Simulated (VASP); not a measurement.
# Li7CaNb8O24 (a cell with a defect): single point with PBE

System: Li7CaNb8O24 (a cell with a defect).

```xyz
40
Lattice="2.5950 1.4982 4.6722 -5.1899 2.9964 9.3444 0.0000 -5.9928 9.3444" Properties=species:S:1:pos:R:3 pbc="T T T"
Li   -0.0267   -0.0173   10.1411
Li   -0.0317    0.0052    3.1164
Li    0.0344   -2.9108   14.8190
Li   -0.0035   -2.9381    7.7899
Li   -2.6192    1.4396   14.7990
Li   -2.6124    1.4616    7.7910
Li   -2.5511   -1.5282   19.3873
Nb    0.0577    0.0728   14.1325
Nb    0.0159   -0.0044    7.0670
Nb    0.0055   -3.0935   18.7735
Nb    0.0895   -3.0580   11.7866
Nb   -2.6975    1.5220   18.7655
Nb   -2.6463    1.5925   11.7759
Nb   -2.5974   -1.4960   23.4492
Nb   -2.6608   -1.5729   16.3897
O    -0.9166   -1.2548    8.4277
O    -0.6829    1.4313    8.3947
O     1.5683   -0.1050    8.4202
O     0.6443   -1.5505    6.1239
O     0.9864    1.3238    6.0458
O    -1.6516    0.1811    6.0616
O    -0.9847   -4.2886   13.0181
O    -0.4220   -1.5576   13.1635
O     1.6432   -3.1363   13.0974
O     0.7155   -4.5469   10.7422
O     1.0041   -1.6837   10.7185
O    -1.5970   -2.7176   10.8463
O    -3.6207    0.3836   13.1076
O    -3.2650    3.0107   13.0481
O    -1.0125    1.3166   13.1209
O    -1.9470   -0.0314   10.8437
O    -1.5756    2.8039   10.7375
O    -4.2490    1.7040   10.7195
O    -3.6097   -2.8141   17.6616
O    -3.1955   -0.0027   17.6915
O    -1.1396   -1.8242   17.7720
O    -1.9568   -3.0282   15.3101
O    -1.5799   -0.2460   15.3709
O    -4.2344   -1.2993   15.3077
Ca   -2.5768   -1.5066   12.6815
```

```
Program                : VASP 6.6.1
Task                   : single point
Functional             : PBE
Potentials or basis    : VASP PAW PBE potentials, release 64 (Li_sv, Nb_sv, O, Ca_sv)
Cutoff                 : 650 eV
k mesh                 : 1 × 1 × 1, shifted
Occupations            : gaussian, width 0.01 eV
Spin                   : collinear spin
Fixed moment           : 2 μB
Dipole correction      : no
Charge                 : -1
Further INCAR settings : LREAL = Auto; ALGO = Normal; EDIFF = 1e-06; NBANDS = 170; ISYM = -1; NELECT = 280.0
```

- Largest force: 0.067 eV/Å
- Net moment: 2.00 μB per cell
- Site moments: Li +0.00; Nb +0.18, +0.17, +0.21, +0.23, +0.20, +0.26, +0.25 (each value once); O -0.01, +0.00, -0.00, -0.02 (each value once); Ca +0.00 μB
- Valence electrons inside the program's atomic spheres: Li 2.06, 2.07 (each value once); Nb 10.44, 10.43 (each value once); O 5.08, 5.07, 5.09, 5.10, 5.06 (each value once); Ca 8.28

Forces in eV/Å, atoms in the order of the input:
```
Li  -0.001 -0.001 -0.004
Li  -0.001 -0.005 -0.006
Li  -0.003  0.004 -0.001
Li  -0.001  0.000  0.000
Li   0.002  0.000 -0.002
Li  -0.001  0.002 -0.005
Li   0.004 -0.003 -0.005
Nb   0.000  0.005  0.001
Nb  -0.005 -0.003  0.036
Nb  -0.021 -0.023  0.006
Nb   0.000  0.029 -0.006
Nb  -0.003  0.000  0.007
Nb  -0.002 -0.015 -0.002
Nb   0.009  0.002 -0.009
Nb   0.007  0.004  0.028
O   -0.020  0.011  0.002
O    0.018  0.006 -0.004
O   -0.014 -0.015 -0.012
O   -0.014  0.010  0.002
O   -0.005 -0.011  0.001
O    0.015  0.013 -0.004
O   -0.008  0.008  0.008
O    0.059  0.021  0.023
O    0.000 -0.015 -0.001
O   -0.006  0.008  0.001
O    0.008 -0.015 -0.003
O    0.023 -0.004 -0.022
O   -0.025  0.059  0.003
O    0.016 -0.013 -0.008
O    0.004 -0.023  0.003
O   -0.015  0.019 -0.026
O   -0.006 -0.024  0.007
O    0.029  0.004  0.010
O   -0.004  0.017 -0.008
O    0.006  0.002 -0.006
O   -0.029 -0.056  0.005
O   -0.011  0.004 -0.003
O   -0.005 -0.020 -0.011
O    0.011  0.012 -0.001
Ca  -0.007  0.008  0.004
```

It took 8.8 min on 1 thread of Intel(R) Xeon(R) 6975P-C (Granite Rapids), with other jobs on the host, peak memory 1.3 GiB.

Caveat: the cell carries a net charge on a neutralising background, which shifts energy and pressure; the moment is held away from its start; the total moment is fixed, so each spin has its own Fermi level and the state may be an excited one.
